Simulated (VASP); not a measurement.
# AgI (P6_3mc) in VASP: notebook

Runs on AgI. Level: r2SCAN. Tasks: single point.

All numbers are computed with VASP 6.6.1; they aren't measurements. Logs are shortened: lines on timing, memory, paths and dates and some standing lists are left out, and cuts for length are marked.

### Step 1. The cell of the first run

The structure is hexagonal, space group P6_3mc (No. 186). Conventional cell: a = 4.496 Å, b = 4.496 Å, c = 7.366 Å, α = 90.00°, β = 90.00°, γ = 120.00°. I (site symmetry 3m) has 4 Ag at 2.73 to 2.77 Å within 3.6 Å. Ag (site symmetry 3m) has 4 I at 2.73 to 2.77 Å within 3.6 Å.

### Step 2. Single point, r2SCAN

File POSCAR:

```
AgI
1.0
    4.4963002390      0.0000000000      0.0000000000
   -2.2481501195      3.8939102300      0.0000000000
    0.0000000000      0.0000000000      7.3664875375
I Ag
2 2
Direct
    0.3333333333      0.6666666667      0.5000000000
    0.6666666667      0.3333333333      0.0000000000
    0.3333333333      0.6666666667      0.1300000000
    0.6666666667      0.3333333333      0.6300000000
```

File INCAR.step1:

```
PREC = Accurate
ENCUT = 550
ISMEAR = -1
SIGMA = 0.05
LREAL = False
LASPH = True
NELM = 120
NBANDS = 26
GGA = PE
ALGO = Normal
EDIFF = 1E-5
LWAVE = True
LCHARG = False
GGA_COMPAT = False
```

File INCAR.step2:

```
PREC = Accurate
ENCUT = 550
EDIFF = 1E-6
ISMEAR = -1
SIGMA = 0.05
LREAL = False
LASPH = True
NELM = 120
ALGO = Normal
ISIF = 2
LWAVE = False
LCHARG = False
METAGGA = R2SCAN
LMIXTAU = True
NBANDS = 26
ISTART = 1
GGA_COMPAT = False
```

File KPOINTS:

```
Automatic mesh
0
Gamma
  7 7 4
```

Potentials or basis: VASP PAW PBE potentials, release 64 (I, Ag).

The run is started by

```bash
$ cat potpaw_PBE.64/I/POTCAR potpaw_PBE.64/Ag/POTCAR > POTCAR
$ cp INCAR.step1 INCAR
$ mpirun -np 1 vasp_std > vasp.out
$ cp INCAR.step2 INCAR
$ mpirun -np 1 vasp_std > vasp.out
```

OUTCAR:

```text
PREC = Accurate
   ENCUT = 550
   EDIFF = 1E-6
   ISMEAR = -1
   LREAL = False
   LASPH = True
   NELM = 120
   ISIF = 2
   METAGGA = R2SCAN
   ISTART = 1

 ion  position               nearest neighbor table
   1  0.333  0.667  0.500-   3 2.73   4 2.77   4 2.77   4 2.77
   2  0.667  0.333  0.000-   4 2.73   3 2.77   3 2.77   3 2.77
   3  0.333  0.667  0.130-   1 2.73   2 2.77   2 2.77   2 2.77
   4  0.667  0.333  0.630-   2 2.73   1 2.77   1 2.77   1 2.77

  LATTYP: Found a hexagonal cell.
 ALAT       =     4.4963002390
 C/A-ratio  =     1.6383442266

  Lattice vectors:

 A1 = (   4.4963002390,   0.0000000000,   0.0000000000)
 A2 = (  -2.2481501195,   3.8939102300,   0.0000000000)
 A3 = (   0.0000000000,   0.0000000000,   7.3664875375)

Analysis of symmetry for initial positions (statically):
=====================================================================
 Subroutine PRICEL returns:
 Original cell was already a primitive cell.

 Routine SETGRP: Setting up the symmetry group for a
 hexagonal supercell.

 Subroutine GETGRP returns: Found 12 space group operations
 (whereof  6 operations were pure point group operations)
 out of a pool of 24 trial point group operations.

The static configuration has the point symmetry C_3v.
 The point group associated with its full space group is C_6v.

Analysis of symmetry for dynamics (positions and initial velocities):
=====================================================================
 Subroutine PRICEL returns:
 Original cell was already a primitive cell.

 Routine SETGRP: Setting up the symmetry group for a
 hexagonal supercell.

 Subroutine GETGRP returns: Found 12 space group operations
 (whereof  6 operations were pure point group operations)
 out of a pool of 24 trial point group operations.

The dynamic configuration has the point symmetry C_3v.
 The point group associated with its full space group is C_6v.

 Subroutine INISYM returns: Found 12 space group operations
 (whereof  6 operations are pure point group operations),
 and found     1 'primitive' translations

----------------------------------------------------------------------------------------

                                     Primitive cell

  volume of cell :     128.9739

[... 87 lines left out ...]
   LSORBIT =      F    spin-orbit coupling
   LASPH  =      T    aspherical Exc in radial PAW
   ENCUT  =  550.0 eV  40.42 Ry    6.36 a.u.   8.60  8.60 14.09*2*pi/ulx,y,z
   NELM   =    120;   NELMIN=  2; NELMDL=  0     # of ELM steps
   EDIFF  = 0.1E-05   stopping-criterion for ELM
   LREAL  =      F    real-space projection
   EDIFFG = 0.1E-04   stopping-criterion for IOM
   NSW    =      0    number of steps for IOM
   IBRION =     -1    ionic relax: 0-MD 1-quasi-New 2-CG
   NFREE  =      0    steps in history (QN), initial steepest desc. (CG)
   ISIF   =      2    stress and relaxation
   ISYM   =      2    0-nonsym 1-usesym 2-fastsym
   POTIM  = 0.5000    time-step for ionic-motion
   TEBEG  =    0.0;   TEEND  =   0.0 temperature during run
   PSTRESS=    0.0 pullay stress
   NELECT =      36.0000    total number of electrons
   NUPDOWN=      -1.0000    fix difference up-down
   EMIN   =  10.00;   EMAX   =-10.00  energy-range for DOS
   EFERMI =   0.00;   METHOD = LEGACY
   ISMEAR =    -1;   SIGMA  =   0.05  broadening in eV -4-tet -1-fermi 0-gaus
   EFERMI_NEDOS =   21; number of points for ismear=-14 and -15
   IALGO  =     38    algorithm
   IMIX   =      4    mixing-type and parameters
     AMIX     =   0.40;   BMIX     =  1.00
     AMIX_MAG =   1.60;   BMIX_MAG =  1.00
  volume/ion in A,a.u.               =      32.24       217.59
  Fermi-wavevector in a.u.,A,eV,Ry     =   1.069896  2.021811 15.574297  1.144679
  Thomas-Fermi vector in A             =   2.205590
   LORBIT       =      0    0 simple, 1 ext, 2 COOP (PROOUT), +10 PAW based schemes
   METAGGA = R2SCAN    functional components
   LHFCALC =     F    Hartree Fock is set to
   AEXX    =    0.0000 exact exchange contribution
   IVDW    =     0    specifies the selected vdW correction
   LEPSILON=     F    determine dielectric tensor
   LRPA    =     F    only Hartree local field effects (RPA)
 non-spin polarized calculation
  energy-cutoff  :      550.00
  volume of cell :      128.97
 maximum number of plane-waves:      3803
 NGX is ok and might be reduce to    36
   NGX = 17   NGY = 17   NGZ = 29

 number of electron      35.9999992 magnetization

 Free energy of the ion-electron system (eV)
  ---------------------------------------------------
  ext. energy  EPLUGINS =         0.00000000
  ---------------------------------------------------
  free energy    TOTEN  =       -92.91850947 eV

  energy without entropy =      -92.91850947  energy(sigma->0) =      -92.91850947

 E-fermi :   4.5358     XC(G=0):  -9.2388

 val. band max:        3.5744719279   @ k =   0.0000   0.0000   0.0000
 cond. band min:       5.4254888561   @ k =   0.0000   0.0000   0.0000
 fundamental gap:      1.8510169282
 Fermi energy:         4.5358260711

 k-point     1 :       0.0000    0.0000    0.0000
  band No.  band energies     occupation
      1      -9.9979      2.00000
      2      -9.6343      2.00000
      3      -1.1844      2.00000
      4      -1.1189      2.00000
      5      -1.1010      2.00000
      6      -1.1010      2.00000
[... 685 lines left out ...]
     25      11.6236      0.00000
     26      11.6236      0.00000

------------------------ aborting loop because EDIFF is reached ----------------------------------------

  FORCE on cell =-STRESS in cart. coord.  units (eV):
  Direction    XX          YY          ZZ          XY          YZ          ZX
  --------------------------------------------------------------------------------------
  -------------------------------------------------------------------------------------
  Total        2.6157466      2.6157466      3.3653790      0.0000000      0.0000000      0.0000000
  in kB       32.4941035     32.4941035     41.8064097      0.0000000      0.0000000      0.0000000
  external PRESSURE =      35.5982056 kB  Pullay stress =       0.0000000 kB

 VOLUME and BASIS-vectors are now :
 -----------------------------------------------------------------------------
  energy-cutoff  :      550.00
  volume of cell :      128.97
      direct lattice vectors                 reciprocal lattice vectors
     4.496300239  0.000000000  0.000000000     0.222405077  0.128405631  0.000000000
    -2.248150119  3.893910230  0.000000000     0.000000000  0.256811262  0.000000000
     0.000000000  0.000000000  7.366487538     0.000000000  0.000000000  0.135749907

 POSITION                                       TOTAL-FORCE (eV/Angst)
 -----------------------------------------------------------------------------------
     -0.00000      2.59594      3.68324         0.000000     -0.000000      0.100279
      2.24815      1.29797      0.00000         0.000000     -0.000000      0.100279
     -0.00000      2.59594      0.95764         0.000000     -0.000000     -0.100279
      2.24815      1.29797      4.64089        -0.000000      0.000000     -0.100279
 -----------------------------------------------------------------------------------
    total drift:                               -0.000000     -0.000000      0.000380

  FREE ENERGIE OF THE ION-ELECTRON SYSTEM (eV)
  ---------------------------------------------------
  free  energy   TOTEN  =       -92.9185094660 eV

  energy  without entropy=      -92.9185094657  energy(sigma->0) =      -92.91850947
```

OSZICAR.step1:

```text
N       E                     dE             d eps       ncg     rms          rms(c)
DAV:   1     0.210923734743E+03    0.21092E+03   -0.16465E+04  1248   0.126E+03
DAV:   2     0.880234915599E+00   -0.21004E+03   -0.20223E+03  1380   0.245E+02
DAV:   3    -0.940052359435E+01   -0.10281E+02   -0.10226E+02  1496   0.536E+01
DAV:   4    -0.958531053584E+01   -0.18479E+00   -0.18472E+00  1614   0.702E+00
DAV:   5    -0.958699297362E+01   -0.16824E-02   -0.16824E-02  1458   0.702E-01    0.855E+00
DAV:   6    -0.938324593239E+01    0.20375E+00   -0.71314E-01  1296   0.922E+00    0.622E+00
DAV:   7    -0.938283554035E+01    0.41039E-03   -0.16104E-01  1304   0.181E+00    0.206E+00
DAV:   8    -0.938223503938E+01    0.60050E-03   -0.81031E-03  1328   0.814E-01    0.466E-01
DAV:   9    -0.938240670342E+01   -0.17166E-03   -0.24831E-03  1384   0.390E-01    0.972E-02
DAV:  10    -0.938246304396E+01   -0.56341E-04   -0.16475E-04  1416   0.137E-01    0.282E-02
DAV:  11    -0.938250627061E+01   -0.43227E-04   -0.60120E-05  1328   0.449E-02    0.279E-02
DAV:  12    -0.938250987842E+01   -0.36078E-05   -0.24414E-05  1140   0.494E-02
   1 F= -.93825099E+01 E0= -.93825099E+01  d E =-.270638E-07
```

It took 10 min on 1 thread of Oxide Virtual Turin-like, shared host; peak memory 0.28 GiB.

What came out:

```yaml
Free_energy: -92.9185 eV
Pressure: 3.6 GPa
Largest_force: 0.100 eV/Å
Band_gap_on_the_k_mesh: 1.85 eV
```

Forces on the atoms (eV/Å):
```
I    0.000  0.000  0.100
I    0.000  0.000  0.100
Ag   0.000  0.000 -0.100
Ag   0.000  0.000 -0.100
```

Stress tensor (GPa, compression positive):
```
3.25 0.00 0.00
0.00 3.25 0.00
0.00 0.00 4.18
```

Caveat: the cell stands under pressure; the PAW data sets were made with another functional, which shifts forces and pressure a little; spin-orbit coupling is left out, which moves the levels of the heavy elements. r2SCAN opens gaps a little over a GGA but as a rule still falls short of measured ones.

### Step 3. Single point, r2SCAN

This run uses another cell than the first one, of 32.93 Å³/atom.

File POSCAR:

```
AgI
1.0
    4.5279653685      0.0000000000      0.0000000000
   -2.2639826842      3.9213330366      0.0000000000
    0.0000000000      0.0000000000      7.4183659196
I Ag
2 2
Direct
    0.3333333333      0.6666666667      0.5000000000
    0.6666666667      0.3333333333      0.0000000000
    0.3333333333      0.6666666667      0.1300000000
    0.6666666667      0.3333333333      0.6300000000
```

File INCAR.step1:

```
PREC = Accurate ; ENCUT = 550
ISMEAR = -1 ; SIGMA = 0.05
LREAL = False ; LASPH = True
NELM = 120 ; NBANDS = 26
GGA = PE ; ALGO = Normal
EDIFF = 1E-5 ; LWAVE = True
LCHARG = False ; GGA_COMPAT = False
```

File INCAR.step2:

```
PREC = Accurate ; ENCUT = 550
EDIFF = 1E-6 ; ISMEAR = -1
SIGMA = 0.05 ; LREAL = False
LASPH = True ; NELM = 120
ALGO = Normal ; ISIF = 2
LWAVE = False ; LCHARG = False
METAGGA = R2SCAN ; LMIXTAU = True
NBANDS = 26 ; ISTART = 1
GGA_COMPAT = False
```

KPOINTS is that of step 2.

Potentials or basis: VASP PAW PBE potentials, release 64 (I, Ag).

The run is started by

```bash
$ cat potpaw_PBE.64/I/POTCAR potpaw_PBE.64/Ag/POTCAR > POTCAR
$ cp INCAR.step1 INCAR
$ mpirun -np 1 vasp_std > vasp.out
$ cp INCAR.step2 INCAR
$ mpirun -np 1 vasp_std > vasp.out
```

It took 11 min on 1 thread of Oxide Virtual Turin-like, shared host; peak memory 0.3 GiB.

It converged, with:

```
Free energy            : -92.9719 eV
Pressure               : 2.6 GPa
Largest force          : 0.092 eV/Å
Band gap on the k mesh : 1.85 eV
```

Forces on the atoms (eV/Å):
```
I    0.000  0.000  0.092
I    0.000  0.000  0.092
Ag   0.000  0.000 -0.092
Ag   0.000  0.000 -0.092
```

Stress tensor (GPa, compression positive):
```
2.35 0.00 0.00
0.00 2.35 0.00
0.00 0.00 3.16
```

Levels at points of the mesh, in eV from the valence-band top:
```
           k point  band 14  band 15  band 16  band 17  band 18  band 19  band 20  band 21  band 22  band 23
(0.00, 0.00, 0.00)    -0.82    -0.82    -0.04     0.00     0.00     1.85     3.11     6.17     6.17     6.30
(0.00, 0.00, 0.50)    -1.78    -0.43    -0.43    -0.43    -0.43     3.16     3.16     6.06     6.06     6.48
```

Caveat: the PAW data sets were made with another functional, which shifts forces and pressure a little; spin-orbit coupling is left out, which moves the levels of the heavy elements.

### Step 4. Single point, r2SCAN

This run uses another cell than the first one, of 33.62 Å³/atom.

File POSCAR:

```
AgI
1.0
    4.5591937027      0.0000000000      0.0000000000
   -2.2795968513      3.9483775673      0.0000000000
    0.0000000000      0.0000000000      7.4695286806
I Ag
2 2
Direct
    0.3333333333      0.6666666667      0.5000000000
    0.6666666667      0.3333333333      0.0000000000
    0.3333333333      0.6666666667      0.1300000000
    0.6666666667      0.3333333333      0.6300000000
```

File INCAR.step1:

```
ALGO = Normal
EDIFF = 1E-5
ENCUT = 550
GGA = PE
GGA_COMPAT = False
ISMEAR = -1
LASPH = True
LCHARG = False
LREAL = False
LWAVE = True
NBANDS = 26
NELM = 120
PREC = Accurate
SIGMA = 0.05
```

File INCAR.step2:

```
ALGO = Normal
EDIFF = 1E-6
ENCUT = 550
GGA_COMPAT = False
ISIF = 2
ISMEAR = -1
ISTART = 1
LASPH = True
LCHARG = False
LMIXTAU = True
LREAL = False
LWAVE = False
METAGGA = R2SCAN
NBANDS = 26
NELM = 120
PREC = Accurate
SIGMA = 0.05
```

File KPOINTS:

```
k-points
0
Gamma
  7 7 4
```

The run is started by

```bash
$ cat potpaw_PBE.64/I/POTCAR potpaw_PBE.64/Ag/POTCAR > POTCAR
$ cp INCAR.step1 INCAR
$ mpirun -np 1 vasp_std > vasp.out
$ cp INCAR.step2 INCAR
$ mpirun -np 1 vasp_std > vasp.out
```

Wall time 11 min (1 thread of Oxide Virtual Turin-like, shared host); peak memory 0.3 GiB.

It converged, with:

* Free energy: -93.0102 eV
* Pressure: 1.8 GPa
* Largest force: 0.086 eV/Å
* Band gap on the k mesh: 1.84 eV

Forces on the atoms (eV/Å):
```
I    0.000  0.000  0.086
I    0.000  0.000  0.086
Ag   0.000  0.000 -0.086
Ag   0.000  0.000 -0.086
```

Stress tensor (GPa, compression positive):
```
1.55 0.00 0.00
0.00 1.55 0.00
0.00 0.00 2.25
```

Levels at points of the mesh, in eV from the valence-band top:
```csv
k point,band 15,band 16,band 17,band 18,band 19,band 20,band 21,band 22
"(0.00, 0.00, 0.00)",-0.79,-0.03,0.00,0.00,1.84,3.12,6.21,6.21
"(0.00, 0.00, 0.50)",-0.41,-0.41,-0.41,-0.41,3.15,3.15,6.06,6.06
```

Caveat: the PAW data sets were made with another functional, which shifts forces and pressure a little; spin-orbit coupling is left out, which moves the levels of the heavy elements. r2SCAN opens gaps a little over a GGA but as a rule still falls short of measured ones.

### Step 5. Summary

| cell | gap on the mesh (eV) | pressure (GPa) | largest force (eV/Å) |
| --- | --- | --- | --- |
| a = 4.496, b = 4.496, c = 7.366 Å, angles 90.0, 90.0, 120.0°, 4 atoms | 1.85 | 3.6 | 0.10 |
| a = 4.528, b = 4.528, c = 7.418 Å, angles 90.0, 90.0, 120.0°, 4 atoms | 1.85 | 2.6 | 0.09 |
| a = 4.559, b = 4.559, c = 7.470 Å, angles 90.0, 90.0, 120.0°, 4 atoms | 1.84 | 1.8 | 0.09 |

Alike in all rows: task single point; level r2SCAN; potentials or basis VASP PAW PBE potentials, release 64 (I, Ag); no spin polarisation; k mesh 7 × 7 × 4; cutoff (eV) 550; smearing fermi-dirac 0.05 eV.

Caveats: the PAW data sets were made with another functional, which shifts forces and pressure a little; spin-orbit coupling is left out, which moves the levels of the heavy elements; the cell stands under pressure (at least some runs).

Absolute energies hang on the potentials; compare differences alone.
